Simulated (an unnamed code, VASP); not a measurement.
## Two plane-wave programs on ZrS2

```
Zr S
1.0
     3.62822   -0.16926    0.00000
    -1.96069    3.22676    0.00000
     0.00000    0.00000    6.10214
Zr S
1 2
Direct
  0.00000 0.00000 0.00000
  0.33333 0.66667 0.24681
  0.66667 0.33333 0.75319
```

Change from the starting cell: engineering shear strain xy -0.0933, normal strain along z +0.0367.

Alike in both runs: task single point; functional PBEsol; k mesh 9 × 9 × 6; occupations gaussian, width 0.05 eV; no spin polarisation.

|  | VASP | unnamed code |
| --- | --- | --- |
| version | VASP 6.6.1 | unnamed code |
| potentials or method | VASP PAW PBE potentials, release 64 (Zr_sv, S) | scalar-relativistic, plane waves, PAW |
| plane-wave cutoff (eV) | 500 | 420 |
| valence electrons in the cell | 24 | 24 |

The unnamed code gave:

```
gap on the k mesh at the Fermi level (eV)                     : 0.36
least direct gap on the mesh (eV)                             : 1.00
pressure (GPa)                                                : -2.3
traceless stress, the component that is largest in VASP (GPa) : 5.35
rms of the force components (eV/Å)                            : 0.267
```

Question: Which values does VASP return?

Answer: gap on the k mesh at the Fermi level (eV): 0.36; least direct gap on the mesh (eV): 1.00; pressure (GPa): -2.3; traceless stress, the component that is largest in VASP (GPa): 5.36; rms of the force components (eV/Å): 0.262.

VASP's potentials were made for PBE, not for PBEsol, and the unnamed code warns of the same on its side. Atom by atom the forces differ by 0.007 eV/Å (rms over components).

Run times:

- unnamed code: 29 s of wall time on 1 thread of an Arm Neoverse N1, started by `dft run input.yaml --threads 1 --pin off --max-ram 2048MiB --backend cpu --events-out ev --progress --plain --runs-dir out`.

Each time is that of a single run on a host shared with other jobs, which can slow it. A time includes anything else that the run computed. The unnamed code was a development build. These times show the scale of the cost.
